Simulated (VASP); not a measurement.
# AlN in VASP: single point with PBE+D3(BJ)

Aim: the single point of AlN with PBE+D3(BJ).

Everything below comes from runs of VASP 6.6.1. Logs are shortened: lines on timing, memory, paths and dates and some standing lists are left out, and cuts for length are marked.

## 1. The cell of the first run

The cell holds a slab with vacuum, 4 atoms: a = 3.121 Å, b = 3.121 Å, c = 17.500 Å, α = 90.00°, β = 90.00°, γ = 120.00°.

## 2. Single point, PBE+D3(BJ) (layers slid over each other)

Input file INCAR:

```
PREC = Accurate
ENCUT = 520
EDIFF = 1E-6
ISMEAR = 0
SIGMA = 0.05
LREAL = F
LASPH = T
NELM = 120
ALGO = Normal
ISIF = 2
LWAVE = F
LCHARG = T
LDIPOL = T
IDIPOL = 3
DIPOL = 0.5 0.5 0.381
GGA = PE
IVDW = 12
LELF = T
LVHAR = T
LVACPOTAV = T
NBANDS = 16
GGA_COMPAT = F
NELMDL = -8
```

Input file KPOINTS:

```
regular mesh
0
Gamma
  9 9 1
```

Input file POSCAR:

```
AlN
1.0
    3.1210850460      0.0000000000      0.0000000000
   -1.5605425230      2.7029389372      0.0000000000
    0.0000000000      0.0000000000     17.5000000000
Al N
2 2
Direct
    0.3333333333      0.6666666667      0.2571428571
    0.5000000000      1.0000000000      0.5057142857
    0.6666666667      0.3333333333      0.2571428571
    0.8333333333      0.6666666667      0.5057142857
```

Potentials or basis: VASP PAW PBE potentials, release 64 (Al, N).

Command:

```console
$ cat potpaw_PBE.64/Al/POTCAR potpaw_PBE.64/N/POTCAR > POTCAR
$ mpirun -np 1 vasp_std > vasp.out
```

OUTCAR:

```text
PREC = Accurate
   ENCUT = 520
   EDIFF = 1E-6
   ISMEAR = 0
   LREAL = F
   LASPH = T
   NELM = 120
   ISIF = 2
   GGA = PE
   IVDW = 12
   NELMDL = -8
 IVDW          = 12

 ion  position               nearest neighbor table
   1  0.333  0.667  0.257-   3 1.80   3 1.80   3 1.80
   2  0.500  0.000  0.506-   4 1.80   4 1.80   4 1.80
   3  0.667  0.333  0.257-   1 1.80   1 1.80   1 1.80
   4  0.833  0.667  0.506-   2 1.80   2 1.80   2 1.80

  LATTYP: Found a hexagonal cell.
 ALAT       =     3.1210850460
 C/A-ratio  =     5.6070243976

  Lattice vectors:

 A1 = (   3.1210850460,   0.0000000000,   0.0000000000)
 A2 = (  -1.5605425230,   2.7029389372,   0.0000000000)
 A3 = (   0.0000000000,   0.0000000000,  17.5000000000)

Analysis of symmetry for initial positions (statically):
=====================================================================
 Subroutine PRICEL returns:
 Original cell was already a primitive cell.

 Routine SETGRP: Setting up the symmetry group for a
 hexagonal supercell.

 Subroutine GETGRP returns: Found  2 space group operations
 (whereof  2 operations were pure point group operations)
 out of a pool of 24 trial point group operations.

The static configuration has the point symmetry C_1h.

Analysis of symmetry for dynamics (positions and initial velocities):
=====================================================================
 Subroutine PRICEL returns:
 Original cell was already a primitive cell.

 Routine SETGRP: Setting up the symmetry group for a
 hexagonal supercell.

 Subroutine GETGRP returns: Found  2 space group operations
 (whereof  2 operations were pure point group operations)
 out of a pool of 24 trial point group operations.

The dynamic configuration has the point symmetry C_1h.

 Subroutine INISYM returns: Found  2 space group operations
 (whereof  2 operations are pure point group operations),
 and found     1 'primitive' translations

----------------------------------------------------------------------------------------

                                     Primitive cell

  volume of cell :     147.6318

  direct lattice vectors                    reciprocal lattice vectors
     3.121085046  0.000000000  0.000000000     0.320401394  0.184983831  0.000000000
    -1.560542523  2.702938937  0.000000000     0.000000000  0.369967662  0.000000000
     0.000000000  0.000000000 17.500000000     0.000000000  0.000000000  0.057142857

  length of vectors
     3.121085046  3.121085046 17.500000000     0.369967662  0.369967662  0.057142857

  position of ions in fractional coordinates (direct lattice)
     0.333333333  0.666666667  0.257142857
     0.500000000  0.000000000  0.505714286
     0.666666667  0.333333333  0.257142857
     0.833333333  0.666666667  0.505714286

  ion indices of the primitive-cell ions
   primitive index   ion index
                 1           1
                 2           2
                 3           3
                 4           4

----------------------------------------------------------------------------------------

 KPOINTS: regular mesh

Automatic generation of k-mesh.
 Grid dimensions read from file:
 generate k-points for:    9    9    1

 Generating k-lattice:

  Cartesian coordinates                     Fractional coordinates (reciprocal lattice)
     0.035600155  0.020553759  0.000000000     0.111111111 -0.000000000  0.000000000
     0.000000000  0.041107518  0.000000000     0.000000000  0.111111111  0.000000000
     0.000000000  0.000000000  0.057142857     0.000000000  0.000000000  1.000000000

  Length of vectors
     0.041107518  0.041107518  0.057142857

  Shift w.r.t. Gamma in fractional coordinates (k-lattice)
     0.000000000  0.000000000  0.000000000

 Subroutine IBZKPT returns following result:
 ===========================================

 Found     25 irreducible k-points:

 Following reciprocal coordinates:
            Coordinates               Weight
  0.000000  0.000000  0.000000      1.000000
  0.111111 -0.000000  0.000000      4.000000
  0.000000  0.111111  0.000000      2.000000
  0.222222 -0.000000  0.000000      4.000000
  0.000000  0.222222  0.000000      2.000000
  0.333333  0.000000  0.000000      4.000000
[... 16 lines left out ...]
 -0.222222 -0.444444  0.000000      4.000000
  0.444444  0.333333  0.000000      4.000000
   k-points           NKPTS =     25   k-points in BZ     NKDIM =     25   number of bands    NBANDS=     16
   number of dos      NEDOS =    301   number of ions     NIONS =      4
   total plane-waves  NPLWV =  80640
   dimension x,y,z NGX =    24 NGY =   24 NGZ =  140
   dimension x,y,z NGXF=    48 NGYF=   48 NGZF=  280
   ions per type =               2   2
   NGX,Y,Z   is equivalent  to a cutoff of  12.78, 12.78, 13.30 a.u.
   NGXF,Y,Z  is equivalent  to a cutoff of  25.57, 25.57, 26.60 a.u.
 SYSTEM =  unknown system
   PREC   = accura    normal or accurate (medium, high low for compatibility)
   ISTART =      0    job   : 0-new  1-cont  2-samecut
   ICHARG =      2    charge: 1-file 2-atom 10-const
   ISPIN  =      1    spin polarized calculation?
   LNONCOLLINEAR =      F non collinear calculations
   LSORBIT =      F    spin-orbit coupling
   LASPH  =      T    aspherical Exc in radial PAW
   ENCUT  =  520.0 eV  38.22 Ry    6.18 a.u.   5.80  5.80 32.54*2*pi/ulx,y,z
   NELM   =    120;   NELMIN=  2; NELMDL= -8     # of ELM steps
   EDIFF  = 0.1E-05   stopping-criterion for ELM
   LREAL  =      F    real-space projection
   EDIFFG = 0.1E-04   stopping-criterion for IOM
   NSW    =      0    number of steps for IOM
   IBRION =     -1    ionic relax: 0-MD 1-quasi-New 2-CG
   NFREE  =      0    steps in history (QN), initial steepest desc. (CG)
   ISIF   =      2    stress and relaxation
   ISYM   =      2    0-nonsym 1-usesym 2-fastsym
   POTIM  = 0.5000    time-step for ionic-motion
   TEBEG  =    0.0;   TEEND  =   0.0 temperature during run
   PSTRESS=    0.0 pullay stress
   NELECT =      16.0000    total number of electrons
   NUPDOWN=      -1.0000    fix difference up-down
   EMIN   =  10.00;   EMAX   =-10.00  energy-range for DOS
   EFERMI =   0.00;   METHOD = LEGACY
   ISMEAR =     0;   SIGMA  =   0.05  broadening in eV -4-tet -1-fermi 0-gaus
   EFERMI_NEDOS =   21; number of points for ismear=-14 and -15
   IALGO  =     38    algorithm
   IMIX   =      4    mixing-type and parameters
     AMIX     =   0.40;   BMIX     =  1.00
     AMIX_MAG =   1.60;   BMIX_MAG =  1.00
  volume/ion in A,a.u.               =      36.91       249.07
  Fermi-wavevector in a.u.,A,eV,Ry     =   0.780527  1.474983  8.288984  0.609223
  Thomas-Fermi vector in A             =   1.883857
   LORBIT       =      0    0 simple, 1 ext, 2 COOP (PROOUT), +10 PAW based schemes
   GGA     = PE    functional components
   LHFCALC =     F    Hartree Fock is set to
   AEXX    =    0.0000 exact exchange contribution
   IVDW    =    12    specifies the selected vdW correction
   LEPSILON=     F    determine dielectric tensor
   LRPA    =     F    only Hartree local field effects (RPA)
 non-spin polarized calculation
 Gauss-broadening in eV      SIGMA  =   0.05
  energy-cutoff  :      520.00
  volume of cell :      147.63
 maximum number of plane-waves:      4006
   NGX = 11   NGY = 11   NGZ = 65

 dipolmoment           0.000000      0.000000     -0.000318 electrons x Angstroem

 number of electron      15.9999998 magnetization

 dipolmoment           0.000000      0.000000      0.000744 electrons x Angstroem

 Free energy of the ion-electron system (eV)
  ---------------------------------------------------
  ext. energy  EPLUGINS =         0.00000000
  ---------------------------------------------------
  free energy    TOTEN  =       -27.74618577 eV

  energy without entropy =      -27.74618577  energy(sigma->0) =      -27.74618577

 E-fermi :  -1.8294     XC(G=0):  -4.3398

 val. band max:       -2.0413791543   @ k =   0.3333   0.3333   0.0000
 cond. band min:       0.4397549916   @ k =   0.0000   0.0000   0.0000
 fundamental gap:      2.4811341459
 Fermi energy:        -1.8293696991

 k-point     1 :       0.0000    0.0000    0.0000
  band No.  band energies     occupation
      1     -15.8112      2.00000
      2     -15.7807      2.00000
      3      -4.6308      2.00000
      4      -4.1128      2.00000
      5      -2.8147      2.00000
      6      -2.8147      2.00000
[... 8 lines left out ...]
     15       6.0892      0.00000
     16       8.1679      0.00000

 k-point     2 :       0.1111   -0.0000    0.0000
  band No.  band energies     occupation
      1     -15.6787      2.00000
      2     -15.6492      2.00000
      3      -4.4562      2.00000
      4      -3.9573      2.00000
      5      -3.4644      2.00000
      6      -3.4280      2.00000
[... 8 lines left out ...]
     15       6.1832      0.00000
     16       8.2582      0.00000

 k-point     3 :       0.0000    0.1111    0.0000
  band No.  band energies     occupation
      1     -15.6787      2.00000
      2     -15.6492      2.00000
      3      -4.4561      2.00000
      4      -3.9578      2.00000
      5      -3.4614      2.00000
      6      -3.4294      2.00000
[... 8 lines left out ...]
     15       6.1804      0.00000
     16       8.2573      0.00000

 k-point     4 :       0.2222   -0.0000    0.0000
  band No.  band energies     occupation
      1     -15.3148      2.00000
      2     -15.2879      2.00000
      3      -4.7844      2.00000
      4      -4.7344      2.00000
      5      -3.9430      2.00000
      6      -3.4974      2.00000
[... 8 lines left out ...]
     15       6.6256      0.00000
     16       7.5491      0.00000

 k-point     5 :       0.0000    0.2222    0.0000
  band No.  band energies     occupation
      1     -15.3147      2.00000
      2     -15.2881      2.00000
      3      -4.7788      2.00000
      4      -4.7388      2.00000
      5      -3.9419      2.00000
      6      -3.4983      2.00000
[... 8 lines left out ...]
     15       6.6475      0.00000
     16       7.4600      0.00000

 k-point     6 :       0.3333    0.0000    0.0000
  band No.  band energies     occupation
      1     -14.8350      2.00000
      2     -14.8123      2.00000
      3      -6.0538      2.00000
      4      -6.0033      2.00000
      5      -3.3844      2.00000
      6      -3.3700      2.00000
[... 8 lines left out ...]
     15       6.3623      0.00000
     16       7.2939      0.00000
[... 267 lines left out ...]
 k-point    21 :      -0.4444    0.2222    0.0000
  band No.  band energies     occupation
      1     -14.6079      2.00000
      2     -14.5870      2.00000
      3      -6.0883      2.00000
      4      -6.0399      2.00000
      5      -4.3126      2.00000
      6      -4.2930      2.00000
[... 8 lines left out ...]
     15       6.8026      0.00000
     16       7.1379      0.00000

 k-point    22 :       0.3333    0.2222    0.0000
  band No.  band energies     occupation
      1     -14.3177      2.00000
      2     -14.3003      2.00000
      3      -6.4102      2.00000
      4      -6.3619      2.00000
      5      -4.8819      2.00000
      6      -4.8511      2.00000
[... 8 lines left out ...]
     15       7.0315      0.00000
     16       7.7107      0.00000

 k-point    23 :      -0.2222   -0.4444    0.0000
  band No.  band energies     occupation
      1     -14.3172      2.00000
      2     -14.3008      2.00000
      3      -6.4026      2.00000
      4      -6.3683      2.00000
      5      -4.8827      2.00000
      6      -4.8510      2.00000
[... 8 lines left out ...]
     15       7.0716      0.00000
     16       7.7052      0.00000

 k-point    24 :       0.4444    0.3333    0.0000
  band No.  band energies     occupation
      1     -14.3179      2.00000
      2     -14.3000      2.00000
      3      -6.4108      2.00000
      4      -6.3623      2.00000
      5      -4.8789      2.00000
      6      -4.8532      2.00000
[... 8 lines left out ...]
     15       6.9638      0.00000
     16       7.7065      0.00000

 [... further k-points ...]

------------------------ aborting loop because EDIFF is reached ----------------------------------------

 Edisp (eV)   -0.46639

 E8    (eV) :    -0.1853

  FORCE on cell =-STRESS in cart. coord.  units (eV):
  Direction    XX          YY          ZZ          XY          YZ          ZX
  --------------------------------------------------------------------------------------
  -------------------------------------------------------------------------------------
  Total      -0.12891    -0.08545    -0.36812     0.00000     0.08811     0.00000
  in kB      -1.39896    -0.92734    -3.99498     0.00000     0.95617     0.00000
  external pressure =       -2.11 kB  Pullay stress =        0.00 kB

 VOLUME and BASIS-vectors are now :
 -----------------------------------------------------------------------------
  energy-cutoff  :      520.00
  volume of cell :      147.63
      direct lattice vectors                 reciprocal lattice vectors
     3.121085046  0.000000000  0.000000000     0.320401394  0.184983831  0.000000000
    -1.560542523  2.702938937  0.000000000     0.000000000  0.369967662  0.000000000
     0.000000000  0.000000000 17.500000000     0.000000000  0.000000000  0.057142857

 POSITION                                       TOTAL-FORCE (eV/Angst)
 -----------------------------------------------------------------------------------
     -0.00000      1.80196      4.50000         0.000000     -0.002871      0.076778
      1.56054      0.00000      8.85000         0.000000      0.011005     -0.078820
      1.56054      0.90098      4.50000        -0.000000     -0.017359      0.000453
      1.56054      1.80196      8.85000         0.000000      0.009225      0.001589
 -----------------------------------------------------------------------------------
    total drift:                               -0.000001      0.000034      0.000005

  FREE ENERGIE OF THE ION-ELECTRON SYSTEM (eV)
  ---------------------------------------------------
  free  energy   TOTEN  =       -28.2125742993 eV

  energy  without entropy=      -28.2125742993  energy(sigma->0) =      -28.21257430

 vacuum level on the upper side and lower side of the slab         3.231         3.215
```

It took 84 s on 1 thread of Intel Xeon 8481C, shared host; peak memory 0.29 GiB.

Results:

| Item | Value |
| --- | --- |
| Free energy | -28.2126 eV |
| Largest force | 0.080 eV/Å |
| Band gap on the k mesh | 2.48 eV (least direct gap 3.24 eV) |
| Dispersion energy per atom | -0.117 eV |

Forces on the atoms (eV/Å):
```
Al   0.000 -0.003  0.077
Al   0.000  0.011 -0.079
N    0.000 -0.017  0.000
N    0.000  0.009  0.002
```

Levels at points of the mesh, in eV from the valence-band top:
```
           k point  band 4  band 5  band 6  band 7  band 8  band 9  band 10  band 11  band 12  band 13
(0.00, 0.00, 0.00)   -2.07   -0.77   -0.77   -0.76   -0.76    2.48     3.60     4.91     5.83     6.22
```

Caveat: the cell differs from its parent crystal (layers slid over each other).
